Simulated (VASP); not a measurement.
ZnIF6, 8 atoms in the cell. The structure is trigonal, space group R-3 (No. 148). Conventional cell: a = 5.395 Å, b = 5.395 Å, c = 14.653 Å, α = 90.00°, β = 90.00°, γ = 120.00°. Within 2.8 Å of I (site symmetry -3) lie 6 F at 2.13 Å. F (site symmetry 1) has 1 Zn at 2.04 Å and 1 I at 2.13 Å within 2.7 Å. Within 2.7 Å of Zn (site symmetry -3) lie 6 F at 2.04 Å. 

| Quantity | Value |
| --- | --- |
| Program | VASP 6.6.1 |
| Task | single point |
| Functional | PBE |
| Potentials or basis | VASP PAW PBE potentials, release 64 (I, F, Zn) |
| Cutoff | 600 eV |
| k mesh | 4 × 4 × 4 |
| Occupations | fermi-dirac, width 0.1 eV |
| Spin | no spin polarisation |
| Dipole correction | no |
| Further INCAR settings | ALGO = Normal; EDIFF = 1e-06; NBANDS = 40 |

Potentials or basis: VASP PAW PBE potentials, release 64 (I, F, Zn).

The run is started by

```bash
$ cat potpaw_PBE.64/I/POTCAR potpaw_PBE.64/F/POTCAR potpaw_PBE.64/Zn/POTCAR > POTCAR
$ mpirun -np 1 vasp_std > vasp.out
```

Hardware: 1 thread of Intel Xeon 8481C (shared host).

Task: How long does it take, and how much memory?

Result: Run time: 2.9 min on 1 thread of Intel Xeon 8481C, with other jobs on the host, peak memory 0.36 GiB. Counts: scf iterations 17, k points 14.
